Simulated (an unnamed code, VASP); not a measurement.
**One calculation of Al2H3, two programs**

File INCAR:

```
PREC = Accurate ; ENCUT = 600
EDIFF = 1E-6 ; ISMEAR = 0
SIGMA = 0.1 ; LREAL = False
LASPH = True ; NELM = 100
ALGO = Normal ; ISIF = 3
LWAVE = False ; LCHARG = False
GGA = PE ; IBRION = 2
NSW = 100 ; EDIFFG = -0.01
```

The input KPOINTS:

```
Automatic mesh
0
Gamma
  12 12 8
```

File POSCAR:

```
Al2H3
1.0
    3.3956165393      0.0000000000      0.0000000000
   -1.6978082697      2.9406901846      0.0000000000
    0.0000000000      0.0000000000      4.4933898182
Al H
2 3
Direct
    0.3333333333      0.6666666667      0.2331292255
    0.6666666667      0.3333333333      0.7668707745
    0.0000000000      0.0000000000      0.0000000000
    0.3333333333      0.6666666667      0.6480391179
    0.6666666667      0.3333333333      0.3519608821
```

Input for the unnamed code:

```yaml
crystal:
  lattice:
    - [3.3956165393, 0.0, 0.0]
    - [-1.6978082697, 2.9406901846, 0.0]
    - [0.0, 0.0, 4.4933898182]
  atoms:
    - { symbol: Al, position: [0.3333333333, 0.6666666667, 0.2331292255] }
    - { symbol: Al, position: [0.6666666667, 0.3333333333, 0.7668707745] }
    - { symbol: H, position: [0.0, 0.0, 0.0] }
    - { symbol: H, position: [0.3333333333, 0.6666666667, 0.6480391179] }
    - { symbol: H, position: [0.6666666667, 0.3333333333, 0.3519608821] }
basis:
  ecutwfc: 420
kpoints:
  mp_grid: { grid: [12, 12, 8] }
hamiltonian:
  xc: pbe
scf:
  occupations: { method: gaussian, width: 0.1 }
output:
  forces: true
  stress: true
  eigenvalues: true
relax:
  adjacent_minimum: "off"
  f_tol: 0.01
  max_steps: 80
  cell: { stress_tol: 0.05 }
```

Change from the starting cell: species swapped into the Ga3Ni2 type (P-3m1, No. 164).

Alike in both runs: task relaxation of cell and atoms; functional PBE; k mesh 12 × 12 × 8; occupations gaussian, width 0.1 eV; no spin polarisation.

|  | VASP | unnamed code |
| --- | --- | --- |
| version | VASP 6.6.1 | unnamed code |
| potentials or method | VASP PAW PBE potentials, release 64 (Al, H) | scalar-relativistic, plane waves, PAW |
| plane-wave cutoff (eV) | 600 | 420 |
| valence electrons in the cell | 9 | 9 |

```csv
,VASP,unnamed code,unnamed code less VASP
"gap on the k mesh at the Fermi level, each at its own relaxed structure (eV)",none,none,-
relaxed volume (Å³/atom),8.84,8.86,+0.014
relaxed length of the cell vector where the two differ most in proportion (Å),4.934,4.938,+0.0033
```

A gap of «none» marks a metal or a gap that the smearing closes.

Time and hardware:

- unnamed code: 37 s of wall time on 1 thread of an Intel Xeon 6975P-C (Granite Rapids), started by `dft run input.yaml --threads 1 --pin off --max-ram 2560MiB --backend cpu --events-out ev --progress --plain --runs-dir out`.

Each run was timed once on a shared host, so it is rough. The unnamed code's time covers its whole relaxation, of 13 steps. The unnamed code was a development build. These times show the scale of the cost.
